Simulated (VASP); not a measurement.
CaSiAu:

```
Ca Si Au
1.0
     4.32759    0.00000    0.00000
    -2.16380    3.74781    0.00000
     0.00000    0.00000    3.94250
Ca Si Au
1 1 1
Direct
  0.33333 0.66667 0.00000
  0.00000 0.00000 0.50000
  0.66667 0.33333 0.50000
```

| Item | Value |
| --- | --- |
| Program | VASP 6.6.1 |
| Task | relaxation of cell and atoms |
| Functional | PBEsol |
| Dispersion | D3(BJ) |
| Potentials or basis | VASP PAW PBE potentials, release 64 (Ca_sv, Si, Au) |
| Cutoff | 500 eV |
| k mesh | 7 × 7 × 7 |
| Occupations | fermi-dirac, width 0.1 eV |
| Spin | no spin polarisation |

At the start: pressure -5.0 GPa; volume 21.31 Å³/atom.

Problem. Where does the relaxation end?

Solution. Over 10 steps the energy falls by 40.5 meV/atom and the volume is 18.92 Å³/atom (-11.2 %); space group P-6m2 (No. 187, to 0.1 Å) before and after.

Step by step:
```tsv
step	energy change (eV)	largest force (eV/Å)	pressure (GPa)	volume (Å³)
1	0.0000	0.0000	-4.98	63.94
2	-0.0420	0.0000	3.52	58.00
3	-0.0640	0.0000	-0.01	60.08
4	-0.0754	0.0000	-0.01	59.68
5	-0.0987	0.0000	0.07	58.45
6	-0.1129	0.0000	0.84	55.70
7	-0.1159	0.0000	0.22	57.31
8	-0.1213	0.0000	0.45	56.52
9	-0.1182	0.0000	-1.32	57.50
10	-0.1216	0.0000	0.01	56.76
```

Final structure:
```xyz
3
Lattice="4.3674 0.0000 0.0000 -2.1837 3.7823 0.0000 0.0000 0.0000 3.4360" Properties=species:S:1:pos:R:3 pbc="T T T"
Ca    0.0000    2.5215    3.4360
Si    4.3674    0.0000    1.7180
Au    2.1837    1.2608    1.7180
```

Caveat: the PAW data sets were made with another functional, which shifts forces and pressure a little.

Run time: the PBEsol+D3(BJ) cell relaxation behind this (3 atoms in its input) took 6.2 min of wall time on one MPI rank of Intel Xeon 8259CL. Launch command: `mpirun -np 1 vasp_std > vasp.out`. The host was shared with other jobs.
